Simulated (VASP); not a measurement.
# Al3Ru2 (P1) in VASP: single point with r2SCAN

Aim: the single point of Al3Ru2 with r2SCAN.

Program: VASP 6.6.1. These are calculated values, not measurements. Logs are shortened: lines on timing, memory, paths and dates and some standing lists are left out, and cuts for length are marked.

### Step 1. The cell of the first run

The typed cell holds 5 atoms: a = 7.434 Å, b = 7.338 Å, c = 7.377 Å, α = 155.51°, β = 156.36°, γ = 34.01°.

### Step 2. Single point, r2SCAN

File POSCAR:

```
Al3Ru2
1.0
   -1.5846213069      1.5873752600      7.0880715461
    1.5142696885     -1.4235815344      7.0376275691
    1.6072217161      1.4461819435     -7.0527840329
Al Ru
3 2
Direct
   -0.0326538363      0.0178433993     -0.0249130608
    0.8638062220      0.7529634263      0.0016917134
    0.2031287585      0.1825306051      0.0003583631
    0.6469758986      0.5900457088      0.0291984464
    0.3592498203      0.3750955108     -0.0424644107
```

File INCAR.step1:

```
SYSTEM = Al3Ru2
PREC = Accurate
ENCUT = 520
ISMEAR = 0
SIGMA = 0.1
LREAL = .FALSE.
LASPH = .TRUE.
NELM = 80
NBANDS = 26
GGA = PE
ALGO = Normal
EDIFF = 1E-4
LWAVE = .TRUE.
LCHARG = .FALSE.
```

File INCAR.step2:

```
SYSTEM = Al3Ru2
PREC = Accurate
ENCUT = 520
EDIFF = 1E-6
ISMEAR = 0
SIGMA = 0.1
LREAL = .FALSE.
LASPH = .TRUE.
NELM = 80
ALGO = Normal
ISIF = 2
LWAVE = .FALSE.
LCHARG = .FALSE.
METAGGA = R2SCAN
LMIXTAU = .TRUE.
NBANDS = 26
ISTART = 1
```

File KPOINTS:

```
Automatic mesh
0
G
  6 6 8
  0 0 0
```

Potentials or basis: VASP PAW PBE potentials, release 64 (Al, Ru_pv).

Started as:

```sh
$ cat potpaw_PBE.64/Al/POTCAR potpaw_PBE.64/Ru_pv/POTCAR > POTCAR
$ cp INCAR.step1 INCAR
$ mpirun -np 1 vasp_std > vasp.out
$ cp INCAR.step2 INCAR
$ mpirun -np 1 vasp_std > vasp.out
```

OUTCAR:

```text
SYSTEM = Al3Ru2
   PREC = Accurate
   ENCUT = 520
   EDIFF = 1E-6
   ISMEAR = 0
   LREAL = .FALSE.
   LASPH = .TRUE.
   NELM = 80
   ISIF = 2
   METAGGA = R2SCAN
   ISTART = 1

 ion  position               nearest neighbor table
   1  0.967  0.018  0.975-   4 2.36   4 2.51   3 2.66   5 2.69   5 2.70   4 2.72   5 2.75   5 2.79
                             4 2.80   2 2.80
   2  0.864  0.753  0.002-   5 2.23   5 2.42   3 2.52   5 2.55   5 2.66   3 2.73   3 2.75   1 2.80
                             4 2.88   3 2.89
   3  0.203  0.183  0.000-   4 2.46   4 2.48   2 2.52   4 2.54   4 2.57   1 2.66   2 2.73   2 2.75
                             5 2.77   2 2.89
   4  0.647  0.590  0.029-   1 2.36   3 2.46   3 2.48   1 2.51   3 2.54   3 2.57   1 2.72   1 2.80
                             2 2.88   5 3.06
   5  0.359  0.375  0.958-   2 2.23   2 2.42   2 2.55   2 2.66   1 2.69   1 2.70   1 2.75   3 2.77
                             1 2.79   4 3.06

  LATTYP: Found a triclinic cell.
 ALAT       =     8.6325482877
 B/A-ratio  =     0.3514427624
 C/A-ratio  =     0.3616093314
 COS(alpha) =     0.0146319611
 COS(beta)  =     0.1805396969
 COS(gamma) =     0.5487817018

  Lattice vectors:

 A1 = (  -1.5594705069,  -4.6435328726,  -7.1082025955)
 A2 = (  -0.0226004092,  -3.0335572035,  -0.0352875132)
 A3 = (  -3.1214914046,  -0.0226004091,   0.0151564638)

Analysis of symmetry for initial positions (statically):
=====================================================================
 Subroutine PRICEL returns:
 Original cell was already a primitive cell.

 Routine SETGRP: Setting up the symmetry group for a
 triclinic supercell.

 Subroutine GETGRP returns: Found  1 space group operations
 (whereof  1 operations were pure point group operations)
 out of a pool of  2 trial point group operations.

The static configuration has the point symmetry C_1 .

Analysis of symmetry for dynamics (positions and initial velocities):
=====================================================================
 Subroutine PRICEL returns:
 Original cell was already a primitive cell.

 Routine SETGRP: Setting up the symmetry group for a
 triclinic supercell.

 Subroutine GETGRP returns: Found  1 space group operations
 (whereof  1 operations were pure point group operations)
 out of a pool of  2 trial point group operations.

The dynamic configuration has the point symmetry C_1 .

 Subroutine INISYM returns: Found  1 space group operations
 (whereof  1 operations are pure point group operations),
 and found     1 'primitive' translations

----------------------------------------------------------------------------------------

                                     Primitive cell

  volume of cell :      66.8654

  direct lattice vectors                    reciprocal lattice vectors
    -1.584621307  1.587375260  7.088071546    -0.002056023  0.328882307  0.066969181
     1.514269688 -1.423581534  7.037627569     0.320734759 -0.003232026  0.072427820
     1.607221716  1.446181944 -7.052784033     0.317979189  0.327302739 -0.002211557

  length of vectors
     7.434483381  7.338105946  7.376744978     0.335637707  0.328826734  0.456336212

  position of ions in fractional coordinates (direct lattice)
     0.967346164  0.017843399  0.975086939
     0.863806222  0.752963426  0.001691713
     0.203128759  0.182530605  0.000358363
     0.646975899  0.590045709  0.029198446
     0.359249820  0.375095511  0.957535589

  ion indices of the primitive-cell ions
   primitive index   ion index
                 1           1
                 2           2
                 3           3
                 4           4
                 5           5

----------------------------------------------------------------------------------------

 KPOINTS: Automatic mesh

Automatic generation of k-mesh.
 Grid dimensions read from file:
 generate k-points for:    6    6    8

 Generating k-lattice:

  Cartesian coordinates                     Fractional coordinates (reciprocal lattice)
    -0.000342671  0.054813718  0.011161530     0.166666667 -0.000000000  0.000000000
     0.053455793 -0.000538671  0.012071303     0.000000000  0.166666667  0.000000000
     0.039747399  0.040912842 -0.000276445     0.000000000  0.000000000  0.125000000

  Length of vectors
     0.055939618  0.054804456  0.057042026

  Shift w.r.t. Gamma in fractional coordinates (k-lattice)
     0.000000000  0.000000000  0.000000000

 Subroutine IBZKPT returns following result:
 ===========================================

 Found    148 irreducible k-points:

 Following reciprocal coordinates:
            Coordinates               Weight
  0.000000  0.000000  0.000000      1.000000
  0.166667  0.000000 -0.000000      2.000000
  0.333333 -0.000000  0.000000      2.000000
  0.500000 -0.000000  0.000000      1.000000
  0.000000  0.166667  0.000000      2.000000
  0.166667  0.166667 -0.000000      2.000000
[... 16 lines left out ...]
  0.333333  0.000000  0.125000      2.000000
  0.500000  0.000000  0.125000      2.000000
 [... further k-points ...]
   k-points           NKPTS =    148   k-points in BZ     NKDIM =    148   number of bands    NBANDS=     26
   number of dos      NEDOS =    301   number of ions     NIONS =      5
   total plane-waves  NPLWV = 175616
   dimension x,y,z NGX =    56 NGY =   56 NGZ =   56
   dimension x,y,z NGXF=   112 NGYF=  112 NGZF=  112
   ions per type =               3   2
   NGX,Y,Z   is equivalent  to a cutoff of  12.52, 12.69, 12.62 a.u.
   NGXF,Y,Z  is equivalent  to a cutoff of  25.04, 25.37, 25.24 a.u.
 SYSTEM =  Al3Ru2
   PREC   = accura    normal or accurate (medium, high low for compatibility)
   ISTART =      1    job   : 0-new  1-cont  2-samecut
   ICHARG =      0    charge: 1-file 2-atom 10-const
   ISPIN  =      1    spin polarized calculation?
   LNONCOLLINEAR =      F non collinear calculations
   LSORBIT =      F    spin-orbit coupling
   LASPH  =      T    aspherical Exc in radial PAW
   ENCUT  =  520.0 eV  38.22 Ry    6.18 a.u.  13.82 13.64 13.72*2*pi/ulx,y,z
   NELM   =     80;   NELMIN=  2; NELMDL=  0     # of ELM steps
   EDIFF  = 0.1E-05   stopping-criterion for ELM
   LREAL  =      F    real-space projection
   EDIFFG = 0.1E-04   stopping-criterion for IOM
   NSW    =      0    number of steps for IOM
   IBRION =     -1    ionic relax: 0-MD 1-quasi-New 2-CG
   NFREE  =      0    steps in history (QN), initial steepest desc. (CG)
   ISIF   =      2    stress and relaxation
   ISYM   =      2    0-nonsym 1-usesym 2-fastsym
   POTIM  = 0.5000    time-step for ionic-motion
   TEBEG  =    0.0;   TEEND  =   0.0 temperature during run
   PSTRESS=    0.0 pullay stress
   NELECT =      37.0000    total number of electrons
   NUPDOWN=      -1.0000    fix difference up-down
   EMIN   =  10.00;   EMAX   =-10.00  energy-range for DOS
   EFERMI =   0.00;   METHOD = LEGACY
   ISMEAR =     0;   SIGMA  =   0.10  broadening in eV -4-tet -1-fermi 0-gaus
   EFERMI_NEDOS =   21; number of points for ismear=-14 and -15
   IALGO  =     38    algorithm
   IMIX   =      4    mixing-type and parameters
     AMIX     =   0.40;   BMIX     =  1.00
     AMIX_MAG =   1.60;   BMIX_MAG =  1.00
  volume/ion in A,a.u.               =      13.37        90.25
  Fermi-wavevector in a.u.,A,eV,Ry     =   1.344028  2.539844 24.577712  1.806411
  Thomas-Fermi vector in A             =   2.472054
   LORBIT       =      0    0 simple, 1 ext, 2 COOP (PROOUT), +10 PAW based schemes
   METAGGA = R2SCAN    functional components
   LHFCALC =     F    Hartree Fock is set to
   AEXX    =    0.0000 exact exchange contribution
   IVDW    =     0    specifies the selected vdW correction
   LEPSILON=     F    determine dielectric tensor
   LRPA    =     F    only Hartree local field effects (RPA)
 non-spin polarized calculation
 Gauss-broadening in eV      SIGMA  =   0.10
  energy-cutoff  :      520.00
  volume of cell :       66.87
 maximum number of plane-waves:      1820
   NGX = 27   NGY = 27   NGZ = 27

 number of electron      37.0000001 magnetization

 Free energy of the ion-electron system (eV)
  ---------------------------------------------------
  ext. energy  EPLUGINS =         0.00000000
  ---------------------------------------------------
  free energy    TOTEN  =       -74.20497197 eV

  energy without entropy =      -74.19906787  energy(sigma->0) =      -74.20201992

 E-fermi :  10.5659     XC(G=0): -13.2057

 val. band max:       10.5621519449   @ k =   0.0000   0.5000   0.2500
 cond. band min:      10.5815536524   @ k =   0.5000   0.0000   0.2500
 fundamental gap:      0.0194017075
 Fermi energy:        10.5659462943

 k-point     1 :       0.0000    0.0000    0.0000
  band No.  band energies     occupation
      1     -32.8566      2.00000
      2     -32.8071      2.00000
      3     -32.7533      2.00000
      4     -32.7208      2.00000
      5     -32.6436      2.00000
      6     -32.5729      2.00000
[... 18 lines left out ...]
     25      16.8456      0.00000
     26      17.7904      0.00000

 k-point     2 :       0.1667    0.0000   -0.0000
  band No.  band energies     occupation
      1     -32.8565      2.00000
      2     -32.8112      2.00000
      3     -32.7804      2.00000
      4     -32.7332      2.00000
      5     -32.6538      2.00000
      6     -32.6001      2.00000
[... 18 lines left out ...]
     25      17.7126      0.00000
     26      18.1075      0.00000

 k-point     3 :       0.3333   -0.0000    0.0000
  band No.  band energies     occupation
      1     -32.9074      2.00000
      2     -32.8311      2.00000
      3     -32.8088      2.00000
      4     -32.7506      2.00000
      5     -32.6874      2.00000
      6     -32.6091      2.00000
[... 18 lines left out ...]
     25      17.7374      0.00000
     26      18.6644      0.00000

 k-point     4 :       0.5000   -0.0000    0.0000
  band No.  band energies     occupation
      1     -32.9528      2.00000
      2     -32.8384      2.00000
      3     -32.8275      2.00000
      4     -32.7553      2.00000
      5     -32.6924      2.00000
      6     -32.6066      2.00000
[... 18 lines left out ...]
     25      18.7622      0.00000
     26      19.0272      0.00000

 k-point     5 :       0.0000    0.1667    0.0000
  band No.  band energies     occupation
      1     -32.8913      2.00000
      2     -32.8099      2.00000
      3     -32.7666      2.00000
      4     -32.7242      2.00000
      5     -32.6553      2.00000
      6     -32.5696      2.00000
[... 18 lines left out ...]
     25      18.0803      0.00000
     26      18.4959      0.00000

 k-point     6 :       0.1667    0.1667   -0.0000
  band No.  band energies     occupation
      1     -32.8871      2.00000
      2     -32.8157      2.00000
      3     -32.7849      2.00000
      4     -32.7420      2.00000
      5     -32.6687      2.00000
      6     -32.5974      2.00000
[... 427 lines left out ...]
 k-point    21 :      -0.0000    0.0000    0.1250
  band No.  band energies     occupation
      1     -32.8742      2.00000
      2     -32.8104      2.00000
      3     -32.7720      2.00000
      4     -32.7348      2.00000
      5     -32.6571      2.00000
      6     -32.5891      2.00000
[... 18 lines left out ...]
     25      16.6715      0.00000
     26      19.5299      0.00000

 k-point    22 :       0.1667    0.0000    0.1250
  band No.  band energies     occupation
      1     -32.8883      2.00000
      2     -32.8488      2.00000
      3     -32.8019      2.00000
      4     -32.7455      2.00000
      5     -32.6957      2.00000
      6     -32.6106      2.00000
[... 18 lines left out ...]
     25      17.3409      0.00000
     26      17.8483      0.00000

 k-point    23 :       0.3333    0.0000    0.1250
  band No.  band energies     occupation
      1     -32.9472      2.00000
      2     -32.8500      2.00000
      3     -32.8338      2.00000
      4     -32.7534      2.00000
      5     -32.7076      2.00000
      6     -32.6093      2.00000
[... 18 lines left out ...]
     25      17.5015      0.00000
     26      18.3473      0.00000

 k-point    24 :       0.5000    0.0000    0.1250
  band No.  band energies     occupation
      1     -32.9246      2.00000
      2     -32.8504      2.00000
      3     -32.8195      2.00000
      4     -32.7516      2.00000
      5     -32.7045      2.00000
      6     -32.6107      2.00000
[... 18 lines left out ...]
     25      17.9198      0.00000
     26      18.3718      0.00000

 [... further k-points ...]

------------------------ aborting loop because EDIFF is reached ----------------------------------------

  FORCE on cell =-STRESS in cart. coord.  units (eV):
  Direction    XX          YY          ZZ          XY          YZ          ZX
  --------------------------------------------------------------------------------------
  -------------------------------------------------------------------------------------
  Total        1.9791311      3.5461958      3.8962191     -2.3895273      0.4545982      0.2442884
  in kB       47.4224231     84.9712273     93.3582162    -57.2560222     10.8927339      5.8534517
  external PRESSURE =      75.2506222 kB  Pullay stress =       0.0000000 kB

 VOLUME and BASIS-vectors are now :
 -----------------------------------------------------------------------------
  energy-cutoff  :      520.00
  volume of cell :       66.87
      direct lattice vectors                 reciprocal lattice vectors
    -1.584621307  1.587375260  7.088071546    -0.002056023  0.328882307  0.066969181
     1.514269688 -1.423581534  7.037627569     0.320734759 -0.003232026  0.072427820
     1.607221716  1.446181944 -7.052784033     0.317979189  0.327302739 -0.002211557

 POSITION                                       TOTAL-FORCE (eV/Angst)
 -----------------------------------------------------------------------------------
      0.06132      2.92029      0.10512        -0.798087      1.324279     -1.687578
     -0.22590      0.30173     11.40987         1.853577     -2.500013     -1.121218
     -0.04491      0.06311      2.72185        -0.505027      0.821551      0.414638
     -0.08480      0.22924      8.53240         0.501096     -1.638832      0.615093
      1.53769      1.42106     -1.56712        -1.051559      1.993015      1.779065
 -----------------------------------------------------------------------------------
    total drift:                               -0.000008      0.000228      0.001088

  FREE ENERGIE OF THE ION-ELECTRON SYSTEM (eV)
  ---------------------------------------------------
  free  energy   TOTEN  =       -74.2049719685 eV

  energy  without entropy=      -74.1990678739  energy(sigma->0) =      -74.20201992
```

Wall time 33 min (1 thread of AMD EPYC 9R45 (Zen 5), shared host); peak memory 0.57 GiB.

Results:

```yaml
Free_energy: -74.2050 eV
Pressure: 7.5 GPa
Largest_force: 3.308 eV/Å
Band_gap_on_the_k_mesh: zero (an odd number of electrons rules out a gap without spin polarisation)
```

Forces on the atoms (eV/Å):
```
Al  -0.798  1.324 -1.688
Al   1.854 -2.500 -1.121
Al  -0.505  0.822  0.415
Ru   0.501 -1.639  0.615
Ru  -1.052  1.993  1.779
```

Caveat: the cell stands under pressure; the PAW data sets were made with another functional, which shifts forces and pressure a little.
